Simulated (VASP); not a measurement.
# SiGe3 (Pmm2) in VASP: single point with PBE

Aim: the single point of SiGe3 with PBE.

Everything below comes from runs of VASP 6.6.1. Logs are shortened: lines on timing, memory, paths and dates and some standing lists are left out, and cuts for length are marked.

### 1 The cell of the first run

It takes space group Pmm2 (No. 25, orthorhombic). Conventional cell: a = 3.847 Å, b = 3.970 Å, c = 5.594 Å, α = 90.00°, β = 90.00°, γ = 90.00°. Si (site symmetry mm2) has 4 Ge at 2.37 to 2.40 Å within 3.1 Å. Ge (site symmetry mm2) has 2 Si at 2.40 Å and 2 Ge at 2.41 Å within 3.2 Å. Within 3.2 Å of Ge (site symmetry mm2) lie 4 Ge at 2.41 to 2.43 Å. Within 3.1 Å of Ge (site symmetry mm2) lie 2 Si at 2.37 Å and 2 Ge at 2.43 Å.

### 2 Single point, PBE (uniaxial x strain -3.1%)

INCAR reads:

```
ALGO     = Normal         # electronic algorithm
EDIFF    = 1E-6           # SCF threshold, eV
ENCUT    = 500            # plane-wave cutoff, eV
GGA      = PE             # functional
GGA_COMPAT= F            
ISIF     = 2              # what is computed and relaxed
ISMEAR   = -1             # smearing method
LASPH    = T              # aspherical terms in the spheres
LCHARG   = T              # write CHGCAR
LELF     = T              # ELF
LREAL    = F              # projectors in reciprocal space
LVHAR    = T            
LWAVE    = F              # write WAVECAR
NBANDS   = 31             # bands
NELM     = 120            # most SCF steps
PREC     = Accurate       # precision mode
SIGMA    = 0.02           # smearing width, eV
```

KPOINTS reads:

```
k-points
0
Gamma
  6 6 6
```

POSCAR reads:

```
SiGe3
1.0
    3.8472375560      0.0000000000      0.0000000000
    0.0000000000      3.9699077041      0.0000000000
    0.0000000000      0.0000000000      5.5939547075
Si Ge
1 3
Direct
    0.0000000000      0.0000000000      0.0019567813
    0.0000000000      0.5000000000      0.2422797308
    0.5000000000      0.5000000000      0.5021809112
    0.5000000000      0.0000000000      0.7535825767
```

Potentials or basis: VASP PAW PBE potentials, release 64 (Si, Ge_d).

Run with:

```
$ cat potpaw_PBE.64/Si/POTCAR potpaw_PBE.64/Ge_d/POTCAR > POTCAR
$ mpirun -np 1 vasp_std > vasp.out
```

OUTCAR:

```text
EDIFF = 1E-6
   ENCUT = 500
   GGA = PE
   ISIF = 2
   ISMEAR = -1
   LASPH = T
   LREAL = F
   NELM = 120
   PREC = Accurate

 ion  position               nearest neighbor table
   1  0.000  0.000  0.002-   4 2.37   4 2.37   2 2.40   2 2.40
   2  0.000  0.500  0.242-   1 2.40   1 2.40   3 2.41   3 2.41
   3  0.500  0.500  0.502-   2 2.41   2 2.41   4 2.43   4 2.43
   4  0.500  0.000  0.754-   1 2.37   1 2.37   3 2.43   3 2.43

  LATTYP: Found a simple orthorhombic cell.
 ALAT       =     3.8472375560
 B/A-ratio  =     1.0318852544
 C/A-ratio  =     1.4540185331

  Lattice vectors:

 A1 = (   3.8472375560,   0.0000000000,   0.0000000000)
 A2 = (   0.0000000000,   3.9699077041,   0.0000000000)
 A3 = (   0.0000000000,   0.0000000000,   5.5939547075)

Analysis of symmetry for initial positions (statically):
=====================================================================
 Subroutine PRICEL returns:
 Original cell was already a primitive cell.

 Routine SETGRP: Setting up the symmetry group for a
 simple orthorhombic supercell.

 Subroutine GETGRP returns: Found  4 space group operations
 (whereof  4 operations were pure point group operations)
 out of a pool of  8 trial point group operations.

The static configuration has the point symmetry C_2v.

Analysis of symmetry for dynamics (positions and initial velocities):
=====================================================================
 Subroutine PRICEL returns:
 Original cell was already a primitive cell.

 Routine SETGRP: Setting up the symmetry group for a
 simple orthorhombic supercell.

 Subroutine GETGRP returns: Found  4 space group operations
 (whereof  4 operations were pure point group operations)
 out of a pool of  8 trial point group operations.

The dynamic configuration has the point symmetry C_2v.

 Subroutine INISYM returns: Found  4 space group operations
 (whereof  4 operations are pure point group operations),
 and found     1 'primitive' translations

----------------------------------------------------------------------------------------

                                     Primitive cell

  volume of cell :      85.4375

  direct lattice vectors                    reciprocal lattice vectors
     3.847237556  0.000000000  0.000000000     0.259926762  0.000000000  0.000000000
[... 80 lines left out ...]
 SYSTEM =  unknown system
   PREC   = accura    normal or accurate (medium, high low for compatibility)
   ISTART =      0    job   : 0-new  1-cont  2-samecut
   ICHARG =      2    charge: 1-file 2-atom 10-const
   ISPIN  =      1    spin polarized calculation?
   LNONCOLLINEAR =      F non collinear calculations
   LSORBIT =      F    spin-orbit coupling
   LASPH  =      T    aspherical Exc in radial PAW
   ENCUT  =  500.0 eV  36.75 Ry    6.06 a.u.   7.01  7.24 10.20*2*pi/ulx,y,z
   NELM   =    120;   NELMIN=  2; NELMDL= -5     # of ELM steps
   EDIFF  = 0.1E-05   stopping-criterion for ELM
   LREAL  =      F    real-space projection
   EDIFFG = 0.1E-04   stopping-criterion for IOM
   NSW    =      0    number of steps for IOM
   IBRION =     -1    ionic relax: 0-MD 1-quasi-New 2-CG
   NFREE  =      0    steps in history (QN), initial steepest desc. (CG)
   ISIF   =      2    stress and relaxation
   ISYM   =      2    0-nonsym 1-usesym 2-fastsym
   POTIM  = 0.5000    time-step for ionic-motion
   TEBEG  =    0.0;   TEEND  =   0.0 temperature during run
   PSTRESS=    0.0 pullay stress
   NELECT =      46.0000    total number of electrons
   NUPDOWN=      -1.0000    fix difference up-down
   EMIN   =  10.00;   EMAX   =-10.00  energy-range for DOS
   EFERMI =   0.00;   METHOD = LEGACY
   ISMEAR =    -1;   SIGMA  =   0.02  broadening in eV -4-tet -1-fermi 0-gaus
   EFERMI_NEDOS =   21; number of points for ismear=-14 and -15
   IALGO  =     38    algorithm
   IMIX   =      4    mixing-type and parameters
     AMIX     =   0.40;   BMIX     =  1.00
     AMIX_MAG =   1.60;   BMIX_MAG =  1.00
  volume/ion in A,a.u.               =      21.36       144.14
  Fermi-wavevector in a.u.,A,eV,Ry     =   1.331817  2.516770 24.133162  1.773737
  Thomas-Fermi vector in A             =   2.460799
   LORBIT       =      0    0 simple, 1 ext, 2 COOP (PROOUT), +10 PAW based schemes
   GGA     = PE    functional components
   LHFCALC =     F    Hartree Fock is set to
   AEXX    =    0.0000 exact exchange contribution
   IVDW    =     0    specifies the selected vdW correction
   LEPSILON=     F    determine dielectric tensor
   LRPA    =     F    only Hartree local field effects (RPA)
 non-spin polarized calculation
  energy-cutoff  :      500.00
  volume of cell :       85.44
 maximum number of plane-waves:      2194
   NGX = 15   NGY = 15   NGZ = 21

 number of electron      46.0000006 magnetization

 Free energy of the ion-electron system (eV)
  ---------------------------------------------------
  ext. energy  EPLUGINS =         0.00000000
  ---------------------------------------------------
  free energy    TOTEN  =       -18.77520208 eV

  energy without entropy =      -18.77495890  energy(sigma->0) =      -18.77508049

 E-fermi :   5.6764     XC(G=0):  -9.9424

 val. band max:        5.6650503371   @ k =   0.0000   0.0000   0.0000
 cond. band min:       5.6876917068   @ k =   0.5000   0.0000   0.5000
 fundamental gap:      0.0226413697
 Fermi energy:         5.6763866248

 k-point     1 :       0.0000    0.0000    0.0000
  band No.  band energies     occupation
      1     -19.2768      2.00000
      2     -19.2566      2.00000
      3     -19.2135      2.00000
      4     -19.1993      2.00000
      5     -19.1610      2.00000
      6     -19.0722      2.00000
[... 805 lines left out ...]
     30      11.5561      0.00000
     31      11.5925      0.00000

 [... further k-points ...]
[... 5 lines left out ...]
  --------------------------------------------------------------------------------------
  -------------------------------------------------------------------------------------
  Total        4.2303805      1.8257155      2.2956437      0.0000000      0.0000000      0.0000000
  in kB       79.3307669     34.2369707     43.0493606      0.0000000      0.0000000      0.0000000
  external PRESSURE =      52.2056994 kB  Pullay stress =       0.0000000 kB

 VOLUME and BASIS-vectors are now :
 -----------------------------------------------------------------------------
  energy-cutoff  :      500.00
  volume of cell :       85.44
      direct lattice vectors                 reciprocal lattice vectors
     3.847237556  0.000000000  0.000000000     0.259926762  0.000000000  0.000000000
     0.000000000  3.969907704  0.000000000     0.000000000  0.251895025  0.000000000
     0.000000000  0.000000000  5.593954708     0.000000000  0.000000000  0.178764408

 POSITION                                       TOTAL-FORCE (eV/Angst)
 -----------------------------------------------------------------------------------
      0.00000      0.00000      0.01095         0.000000      0.000000      0.028897
      0.00000      1.98495      1.35530         0.000000      0.000000     -0.108927
      1.92362      1.98495      2.80918         0.000000      0.000000      0.034021
      1.92362      0.00000      4.21551         0.000000      0.000000      0.046009
 -----------------------------------------------------------------------------------
    total drift:                                0.000000      0.000000      0.003233

  FREE ENERGIE OF THE ION-ELECTRON SYSTEM (eV)
  ---------------------------------------------------
  free  energy   TOTEN  =       -18.7752020773 eV

  energy  without entropy=      -18.7749588980  energy(sigma->0) =      -18.77508049
```

Run time: 2.1 min. Hardware: 1 thread of Intel Xeon 8481C, shared host; peak memory 0.26 GiB.

Results:

```
Free energy            : -18.7752 eV
Pressure               : 5.2 GPa
Largest force          : 0.109 eV/Å
Band gap on the k mesh : 0.02 eV (least direct gap 0.34 eV)
```

Forces on the atoms (eV/Å):
```
Si   0.000  0.000  0.029
Ge   0.000  0.000 -0.109
Ge   0.000  0.000  0.034
Ge   0.000  0.000  0.046
```

Caveat: the cell differs from its parent crystal (uniaxial x strain -3.1%); the cell stands under pressure.
